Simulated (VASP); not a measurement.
Here is a VASP 6.6.1 calculation.

INCAR

```
SYSTEM = O
PREC = Accurate ; ENCUT = 520
EDIFF = 1E-6 ; ISMEAR = 0
SIGMA = 0.15 ; LREAL = .FALSE.
LASPH = .TRUE. ; NELM = 80
ALGO = Normal ; ISIF = 2
LWAVE = .FALSE. ; LCHARG = .FALSE.
GGA = CA ; NBANDS = 13
```

KPOINTS

```
regular mesh
0
G
  22 22 22
  0 0 0
```

The input POSCAR:

```
O
1.0
    0.0000000000      1.5937935347      3.6271002789
    1.5835044370      0.0000000000      3.6271002789
    1.5835044370      1.5937935347      0.0000000000
O
2
Direct
    0.0808467867      0.0808467867      0.9191532133
    0.9191532133      0.9191532133      0.0808467867
```

Potentials or basis: VASP PAW LDA potentials, release 64 (O).

Command:

```sh
$ cat potpaw_LDA.64/O/POTCAR > POTCAR
$ mpirun -np 1 vasp_std > vasp.out
```

(1) What does it give for the largest force?

(2) What does it give for the pressure?

## Answers

(1) 4.017 eV/Å.

(2) 16.7 GPa.

Caveat: the standard files for N, O and F lose accuracy on very short bonds; spin is off for a triplet molecule; the stress differs along the axes, from 4 to 41 GPa; forces of over 1 eV/Å act on the atoms, so gaps and moduli don't describe the material at rest.

The LDA single point behind this (2 atoms in its input) took 6.5 min of wall time on one MPI rank of Intel Xeon 6975P-C (Granite Rapids). The host was shared with other jobs.
